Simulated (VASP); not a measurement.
# Fe (Im-3m) in VASP: further runs, part 2 of 2

VASP 6.6.1.

## Step 4: Single point, LDA, collinear spin, ferromagnetic start (9.98 Å³/atom)

This run uses another cell than the first one, of 9.98 Å³/atom.

Input file INCAR:

```
SYSTEM = Fe
PREC = Accurate
ENCUT = 690
EDIFF = 1E-6
ISMEAR = 0
SIGMA = 0.05
LREAL = .False.
LASPH = .True.
NELM = 200
ALGO = Normal
ISIF = 2
LWAVE = .False.
LCHARG = .False.
ISPIN = 2
MAGMOM = 2.13
LORBIT = 11
LMAXMIX = 4
GGA = CA
NBANDS = 18
GGA_COMPAT = .False.
```

Input file KPOINTS:

```
Automatic mesh
0
Gamma
  22 22 22
  0 0 0
```

Input file POSCAR:

```
Fe
1.0
   -1.3562710308      1.3562710308      1.3562710308
    1.3562710308     -1.3562710308      1.3562710308
    1.3562710308      1.3562710308     -1.3562710308
Fe
1
Direct
    0.0000000000      0.0000000000      0.0000000000
```

Potentials or basis: VASP PAW LDA potentials, release 64 (Fe_sv).

Launch:

```console
cat potpaw_LDA.64/Fe_sv/POTCAR > POTCAR
mpirun -np 1 vasp_std > vasp.out
```

OUTCAR:

```text
SYSTEM = Fe
   PREC = Accurate
   ENCUT = 690
   EDIFF = 1E-6
   ISMEAR = 0
   LREAL = .False.
   LASPH = .True.
   NELM = 200
   ISIF = 2
   ISPIN = 2
   LORBIT = 11
   GGA = CA

 ion  position               nearest neighbor table
   1  0.000  0.000  0.000-

  LATTYP: Found a body centered cubic cell.
 ALAT       =     2.7125420616

  Lattice vectors:

 A1 = (  -1.3562710308,   1.3562710308,   1.3562710308)
 A2 = (   1.3562710308,  -1.3562710308,   1.3562710308)
 A3 = (   1.3562710308,   1.3562710308,  -1.3562710308)

Analysis of symmetry for initial positions (statically):
=====================================================================
 Subroutine PRICEL returns:
 Original cell was already a primitive cell.

 Routine SETGRP: Setting up the symmetry group for a
 body centered cubic supercell.

 Subroutine GETGRP returns: Found 48 space group operations
 (whereof 48 operations were pure point group operations)
 out of a pool of 48 trial point group operations.

The static configuration has the point symmetry O_h .

Analysis of symmetry for dynamics (positions and initial velocities):
=====================================================================
 Subroutine PRICEL returns:
 Original cell was already a primitive cell.

 Routine SETGRP: Setting up the symmetry group for a
 body centered cubic supercell.

 Subroutine GETGRP returns: Found 48 space group operations
 (whereof 48 operations were pure point group operations)
 out of a pool of 48 trial point group operations.

The dynamic configuration has the point symmetry O_h .

Analysis of structural, dynamic, and magnetic symmetry:
=====================================================================
 Subroutine PRICEL returns:
 Original cell was already a primitive cell.

 Routine SETGRP: Setting up the symmetry group for a
 body centered cubic supercell.

 Subroutine GETGRP returns: Found 48 space group operations
 (whereof 48 operations were pure point group operations)
 out of a pool of 48 trial point group operations.

The overall configuration has the point symmetry O_h .

 Subroutine INISYM returns: Found 48 space group operations
 (whereof 48 operations are pure point group operations),
 and found     1 'primitive' translations

----------------------------------------------------------------------------------------

                                     Primitive cell

  volume of cell :       9.9793

  direct lattice vectors                    reciprocal lattice vectors
    -1.356271031  1.356271031  1.356271031     0.000000000  0.368657878  0.368657878
     1.356271031 -1.356271031  1.356271031     0.368657878  0.000000000  0.368657878
     1.356271031  1.356271031 -1.356271031     0.368657878  0.368657878  0.000000000

  length of vectors
     2.349130334  2.349130334  2.349130334     0.521360971  0.521360971  0.521360971

  position of ions in fractional coordinates (direct lattice)
     0.000000000  0.000000000  0.000000000

  ion indices of the primitive-cell ions
   primitive index   ion index
                 1           1

----------------------------------------------------------------------------------------

 KPOINTS: Automatic mesh

[... 51 lines left out ...]
   total plane-waves  NPLWV =   8000
   dimension x,y,z NGX =    20 NGY =   20 NGZ =   20
   dimension x,y,z NGXF=    40 NGYF=   40 NGZF=   40
   ions per type =               1
   NGX,Y,Z   is equivalent  to a cutoff of  14.15, 14.15, 14.15 a.u.
   NGXF,Y,Z  is equivalent  to a cutoff of  28.31, 28.31, 28.31 a.u.
 SYSTEM =  Fe
   PREC   = accura    normal or accurate (medium, high low for compatibility)
   ISTART =      0    job   : 0-new  1-cont  2-samecut
   ICHARG =      2    charge: 1-file 2-atom 10-const
   ISPIN  =      2    spin polarized calculation?
   LNONCOLLINEAR =      F non collinear calculations
   LSORBIT =      F    spin-orbit coupling
   LASPH  =      T    aspherical Exc in radial PAW
   ENCUT  =  690.0 eV  50.71 Ry    7.12 a.u.   5.03  5.03  5.03*2*pi/ulx,y,z
   NELM   =    200;   NELMIN=  2; NELMDL= -5     # of ELM steps
   EDIFF  = 0.1E-05   stopping-criterion for ELM
   LREAL  =      F    real-space projection
   EDIFFG = 0.1E-04   stopping-criterion for IOM
   NSW    =      0    number of steps for IOM
   IBRION =     -1    ionic relax: 0-MD 1-quasi-New 2-CG
   NFREE  =      0    steps in history (QN), initial steepest desc. (CG)
   ISIF   =      2    stress and relaxation
   ISYM   =      2    0-nonsym 1-usesym 2-fastsym
   POTIM  = 0.5000    time-step for ionic-motion
   TEBEG  =    0.0;   TEEND  =   0.0 temperature during run
   PSTRESS=    0.0 pullay stress
   NELECT =      16.0000    total number of electrons
   NUPDOWN=      -1.0000    fix difference up-down
   EMIN   =  10.00;   EMAX   =-10.00  energy-range for DOS
   EFERMI =   0.00;   METHOD = LEGACY
   ISMEAR =     0;   SIGMA  =   0.05  broadening in eV -4-tet -1-fermi 0-gaus
   EFERMI_NEDOS =   21; number of points for ismear=-14 and -15
   IALGO  =     38    algorithm
   IMIX   =      4    mixing-type and parameters
     AMIX     =   0.40;   BMIX     =  1.00
     AMIX_MAG =   1.60;   BMIX_MAG =  1.00
  volume/ion in A,a.u.               =       9.98        67.34
  Fermi-wavevector in a.u.,A,eV,Ry     =   1.916086  3.620878 49.952236  3.671386
  Thomas-Fermi vector in A             =   2.951626
   LORBIT       =     11    0 simple, 1 ext, 2 COOP (PROOUT), +10 PAW based schemes
   GGA     = CA    functional components
   LHFCALC =     F    Hartree Fock is set to
   AEXX    =    0.0000 exact exchange contribution
   IVDW    =     0    specifies the selected vdW correction
   LEPSILON=     F    determine dielectric tensor
   LRPA    =     F    only Hartree local field effects (RPA)
 spin polarized calculation
 Gauss-broadening in eV      SIGMA  =   0.05
  energy-cutoff  :      690.00
  volume of cell :        9.98
 maximum number of plane-waves:       421
   NGX =  9   NGY =  9   NGZ =  9

 number of electron      16.0000000 magnetization       1.8744765

 Free energy of the ion-electron system (eV)
  ---------------------------------------------------
  ext. energy  EPLUGINS =         0.00000000
  ---------------------------------------------------
  free energy    TOTEN  =        -9.29777243 eV

  energy without entropy =       -9.29648702  energy(sigma->0) =       -9.29712972

 E-fermi :  14.0809     XC(G=0): -14.9518

 val. band max:       14.0757560769   @ k =  -0.3636   0.5000   0.0909
 cond. band min:      14.0814975522   @ k =  -0.4091  -0.4545   0.0455
 fundamental gap:      0.0057414753
 Fermi energy:        14.0808957462

 spin component 1

 k-point     1 :       0.0000    0.0000    0.0000
  band No.  band energies     occupation
      1     -73.1490      1.00000
      2     -39.3192      1.00000
      3     -39.3192      1.00000
      4     -39.3192      1.00000
      5       4.6764      1.00000
      6      11.4688      1.00000
[... 493 lines left out ...]
     17      50.5254      0.00000
     18      50.6954      0.00000

 [... further k-points ...]

 spin component 2

 k-point     1 :       0.0000    0.0000    0.0000
  band No.  band energies     occupation
      1     -71.0850      1.00000
      2     -37.2991      1.00000
      3     -37.2991      1.00000
      4     -37.2991      1.00000
      5       5.0408      1.00000
      6      12.9867      1.00000
[... 493 lines left out ...]
     17      50.9714      0.00000
     18      51.3412      0.00000

 [... further k-points ...]

------------------------ aborting loop because EDIFF is reached ----------------------------------------

  FORCE on cell =-STRESS in cart. coord.  units (eV):
  Direction    XX          YY          ZZ          XY          YZ          ZX
  --------------------------------------------------------------------------------------
  -------------------------------------------------------------------------------------
  Total        0.5710950      0.5710950      0.5710950     -0.0000000      0.0000000      0.0000000
  in kB       91.6894749     91.6894749     91.6894749     -0.0000000      0.0000000      0.0000000
  external PRESSURE =      91.6894749 kB  Pullay stress =       0.0000000 kB

 VOLUME and BASIS-vectors are now :
 -----------------------------------------------------------------------------
  energy-cutoff  :      690.00
  volume of cell :        9.98
      direct lattice vectors                 reciprocal lattice vectors
    -1.356271031  1.356271031  1.356271031     0.000000000  0.368657878  0.368657878
     1.356271031 -1.356271031  1.356271031     0.368657878  0.000000000  0.368657878
     1.356271031  1.356271031 -1.356271031     0.368657878  0.368657878  0.000000000

 POSITION                                       TOTAL-FORCE (eV/Angst)
 -----------------------------------------------------------------------------------
      0.00000      0.00000      0.00000        -0.000000     -0.000000      0.000000
 -----------------------------------------------------------------------------------
    total drift:                                0.000000     -0.000000      0.000000

  FREE ENERGIE OF THE ION-ELECTRON SYSTEM (eV)
  ---------------------------------------------------
  free  energy   TOTEN  =        -9.2977724261 eV

  energy  without entropy=       -9.2964870202  energy(sigma->0) =       -9.29712972

 total charge

# of ion       s       p       d       tot
------------------------------------------
    1        2.210   6.058   5.573  13.842

 magnetization (x)

# of ion       s       p       d       tot
------------------------------------------
    1       -0.001  -0.004   1.847   1.842
```

OSZICAR:

```text
N       E                     dE             d eps       ncg     rms          rms(c)
DAV:   1     0.212515970841E+03    0.21252E+03   -0.10074E+04 24926   0.162E+03
DAV:   2    -0.159646884554E+01   -0.21411E+03   -0.19816E+03 23798   0.453E+02
DAV:   3    -0.104307845991E+02   -0.88343E+01   -0.86828E+01 27490   0.111E+02
DAV:   4    -0.105514434324E+02   -0.12066E+00   -0.12063E+00 27402   0.130E+01
DAV:   5    -0.105542359382E+02   -0.27925E-02   -0.27924E-02 27932   0.205E+00    0.142E+01
DAV:   6    -0.943096716980E+01    0.11233E+01   -0.24993E+00 25270   0.504E+01    0.909E+00
DAV:   7    -0.931271457075E+01    0.11825E+00   -0.35236E-01 26048   0.170E+01    0.455E+00
DAV:   8    -0.930454636487E+01    0.81682E-02   -0.69155E-03 26796   0.122E+00    0.139E+00
DAV:   9    -0.929781148551E+01    0.67349E-02   -0.36555E-03 33744   0.116E+00    0.302E-01
DAV:  10    -0.929775153421E+01    0.59951E-04   -0.46256E-04 27030   0.462E-01    0.811E-02
DAV:  11    -0.929776815088E+01   -0.16617E-04   -0.13443E-05 31508   0.886E-02    0.270E-02
DAV:  12    -0.929777159227E+01   -0.34414E-05   -0.24958E-06 26244   0.337E-02    0.113E-02
DAV:  13    -0.929777242614E+01   -0.83386E-06   -0.21849E-07 14964   0.826E-03
   1 F= -.92977724E+01 E0= -.92971297E+01  d E =-.128541E-02  mag=     1.8748
```

stdout:

```text
POSCAR found type information on POSCAR Fe
 POSCAR found :  1 types and       1 ions
 scaLAPACK will be used
 LDA part: xc-table for (Slater(with rela. corr.)+CA(PZ))
 , standard interpolation
 POSCAR, INCAR and KPOINTS ok, starting setup
 FFT: planning ... GRIDC
 FFT: planning ... GRID_SOFT
 FFT: planning ... GRID
 WAVECAR not read
 entering main loop
```

It took 53 s on 1 thread of Intel Xeon 6975P-C (Granite Rapids), shared host; peak memory 0.22 GiB.

Results:

- Free energy: -9.2978 eV
- Pressure: 9.2 GPa
- Net moment: 1.87 μB per cell
- Site moments: Fe +1.84 μB
- Valence electrons inside the program's atomic spheres: Fe 13.84

Levels at points of the mesh, in eV from the Fermi level:
Spin up:
```tsv
k point	band 6	band 7	band 8	band 9	band 10	band 11	band 12	band 13
(0.00, 0.00, 0.00)	-2.61	-2.61	-2.61	-0.96	-0.96	25.38	25.38	25.38
(0.50, 0.00, 0.00)	-3.97	-0.91	-0.70	0.26	0.73	8.55	18.92	21.90
(0.50, 0.50, 0.50)	-5.70	0.39	0.39	0.39	10.58	10.58	10.58	17.01
```
Spin down:
```tsv
k point	band 5	band 6	band 7	band 8	band 9	band 10
(0.00, 0.00, 0.00)	-9.04	-1.09	-1.09	-1.09	1.10	1.10
(0.50, 0.00, 0.00)	-4.69	-2.60	0.63	1.01	1.41	2.51
(0.50, 0.50, 0.50)	-4.31	-4.31	2.14	2.14	2.14	11.02
```

Caveat: the cell stands under pressure.

## Step 5: The runs side by side

| cell | gap on the mesh (eV) | pressure (GPa) | moment (μB) |
| --- | --- | --- | --- |
| a = 2.385 Å, angles 109.5°, 1 atom | none | -3.5 | 1.94 |
| a = 2.381 Å, angles 109.5°, 1 atom | none | -2.3 | 1.93 |
| a = 2.349 Å, angles 109.5°, 1 atom | none | 9.2 | 1.87 |

Alike in all rows: task single point; level LDA; potentials or basis VASP PAW LDA potentials, release 64 (Fe_sv); spin collinear, ferromagnetic start; k mesh 22 × 22 × 22; cutoff (eV) 690; smearing gaussian 0.05 eV.

Caveats: the cell stands under tension (at least some runs); the cell stands under pressure (at least some runs).

Absolute energies hang on the potentials; compare differences alone.
